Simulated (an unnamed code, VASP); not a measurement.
Ir in VASP and in the unnamed code

```
Ir
1.0
     2.71073    0.00000    0.00000
    -1.35536    2.34756    0.00000
     0.00000    0.00000    8.84740
Ir
4
Direct
  0.00000 0.00000 0.00000
  0.33333 0.66667 0.25000
  0.00000 0.00000 0.50000
  0.66667 0.33333 0.75000
```

Alike in both runs: functional PBEsol; k mesh 18 × 18 × 6; occupations gaussian, width 0.1 eV; no spin polarisation.

The unnamed code relaxed the structure, and its values are those at the end. VASP's run is a single point on that final structure, the one shown.

```csv
,VASP,unnamed code
version,VASP 6.6.1,unnamed code
potentials or method,"VASP PAW PBE potentials, release 64 (Ir_sv_GW)","scalar-relativistic, plane waves, PAW"
plane-wave cutoff (eV),560,420
valence electrons in the cell,68,68
```

The unnamed code gave:

- gap on the k mesh at the Fermi level (eV): none
- pressure (GPa): 0.0

Estimate VASP's values.

gap on the k mesh at the Fermi level (eV): none; pressure (GPa): -1.9.

VASP's potentials were made for PBE, not for PBEsol. A gap of «none» marks a metal or a gap that the smearing closes. With one functional, cell and mesh, what is left measures potentials, basis and numerics.

Spin-orbit coupling is off throughout.

Time and hardware:

|  | VASP | unnamed code |
| --- | --- | --- |
| wall time | not given | 70 s |
| run on | 1 core | 1 thread |
| processor | Intel Xeon 6975P-C (Granite Rapids) | Intel Xeon Platinum 8259CL (Skylake/Cascade Lake) |
| launch command | `mpirun -np 1 vasp_std > vasp.out` | `dft run input.yaml --threads 1 --pin off --max-ram 2560MiB --backend cpu --events-out ev --progress --plain --runs-dir out` |

Each run was timed once on a host shared with other jobs, which can slow it. The unnamed code's time covers its whole relaxation, of 4 steps. The unnamed code was a development build.
